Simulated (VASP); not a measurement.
Input of a VASP 6.6.1 run:

The input INCAR:

```
SYSTEM = Hf7SiO15
ALGO = Normal
EDIFF = 1E-6
ENCUT = 520
GGA = PE
GGA_COMPAT = .FALSE.
ISIF = 2
ISMEAR = -1
LASPH = .TRUE.
LCHARG = .FALSE.
LREAL = .FALSE.
LWAVE = .FALSE.
NBANDS = 99
NELECT = 162.0
NELM = 120
PREC = Accurate
SIGMA = 0.01
```

The input KPOINTS:

```
Automatic mesh
0
Gamma
  2 2 2
  0.5 0.5 0.5
```

Contents of POSCAR:

```
Hf7SiO15
1.0
   -3.6047748000      3.6047748000      5.2647067900
    3.6047748000     -3.6047748000      5.2647067900
    3.6047748000      3.6047748000     -5.2647067900
Hf Si O
7 1 15
Direct
   -0.0099390300      0.0035745300      0.4832384900
   -0.0510561600      0.4950518600     -0.0494261600
    0.4768116300      0.0007444100     -0.0272150100
    0.0219734900      0.0042760300      0.0056813000
    0.0219145500      0.5128830500      0.5142635700
    0.5059946800      0.0043093100      0.5045772800
    0.5060001300      0.4980992800     -0.0016933300
    0.4753730400      0.4966437700      0.4753922200
    0.1205513500      0.3545152900      0.7646628800
    0.1204898000      0.8526028500      0.2626745500
    0.5307965700      0.7761238600      0.6272134900
    0.4321240000      0.1512368100      0.7775539100
    0.5308176400      0.4002490300      0.2513507100
    0.8471521200      0.1254298300      0.2185098200
    0.9231119800      0.6552432300      0.7644955200
    0.1977609800      0.3860640500      0.3083210100
    0.1176126900      0.8980336700      0.7163258100
    0.5999087000      0.4128083100      0.6838255700
    0.6607086000      0.8468789300      0.3104954500
    0.3590126700      0.0416415400      0.1986283000
    0.3589661900      0.6570569300      0.8140007800
    0.8495534900      0.1528629800      0.8023866900
    0.8495611400      0.5438132400      0.1933673000
```

Potentials or basis: VASP PAW PBE potentials, release 64 (Hf_pv, Si, O).

Launch:

```sh
$ cat potpaw_PBE.64/Hf_pv/POTCAR potpaw_PBE.64/Si/POTCAR potpaw_PBE.64/O/POTCAR > POTCAR
$ mpirun -np 1 vasp_std > vasp.out
```

What does it give for the largest force?

0.373 eV/Å.

Forces in eV/Å, atoms in the order of the input:
```
Hf  -0.001  0.041 -0.091
Hf   0.000 -0.175  0.183
Hf  -0.001  0.060 -0.276
Hf  -0.005  0.036  0.278
Hf   0.006  0.037  0.279
Hf   0.047 -0.058  0.098
Hf  -0.046 -0.059  0.097
Si   0.000 -0.047 -0.053
O   -0.085 -0.032 -0.038
O    0.085 -0.032 -0.039
O    0.181 -0.111  0.250
O    0.000  0.063 -0.011
O   -0.181 -0.110  0.249
O   -0.001  0.007  0.058
O    0.001  0.149 -0.148
O    0.001 -0.134 -0.176
O    0.001  0.079 -0.116
O    0.000  0.358 -0.106
O   -0.001  0.077 -0.001
O   -0.019 -0.042 -0.066
O    0.019 -0.041 -0.065
O   -0.026 -0.034 -0.153
O    0.026 -0.033 -0.152
```

Caveat: the cell carries a net charge on a neutralising background, which shifts energy and pressure.

Cost: a run of the PBE single point behind this (23 atoms in its input) took 3.6 min on one MPI rank of Intel Xeon. The host was shared, so the time is rough.
